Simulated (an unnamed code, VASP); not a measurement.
## Two plane-wave programs on Be3B

```xyz
4
Lattice="2.1496 0.0000 0.0000 -1.0748 1.8616 0.0000 0.0000 0.0000 7.1358" Properties=species:S:1:pos:R:3 pbc="T T T"
Be    1.0748    0.6205    3.5679
Be    0.0000    1.2411    1.7582
Be    0.0000    1.2411    5.3776
B     1.0748    0.6205    0.0000
```

Change from the starting cell: species swapped into the Tl3Bi type (P-6m2, No. 187).

Alike in both runs: task relaxation of cell and atoms; functional PBE; k mesh 12 × 12 × 4; occupations gaussian, width 0.1 eV; no spin polarisation.

|  | VASP | unnamed code |
| --- | --- | --- |
| version | VASP 6.6.1 | unnamed code |
| potentials or method | VASP PAW PBE potentials, release 64 (Be, B) | scalar-relativistic, plane waves, PAW |
| plane-wave cutoff (eV) | 600 | 420 |
| valence electrons in the cell | 9 | 9 |

```csv
,VASP,unnamed code,unnamed code less VASP
"gap on the k mesh at the Fermi level, each at its own relaxed structure (eV)",none,none,-
relaxed volume (Å³/atom),7.57,7.54,-0.021
relaxed length of the cell vector where the two differ most in proportion (Å),2.280,2.277,-0.0027
```

A gap of «none» marks a metal or a gap that the smearing closes.

How long it took:

- unnamed code: 32 s of wall time on 1 thread of an Intel Xeon at 2.5 GHz (Skylake/Cascade Lake), started by `dft run input.yaml --threads 1 --pin off --max-ram 2560MiB --backend cpu --events-out ev --progress --plain --runs-dir out`.

Each run was timed once on a shared host, so it is rough. The unnamed code's time covers its whole relaxation, of 6 steps. The unnamed code was a development build. These times show the scale of the cost.
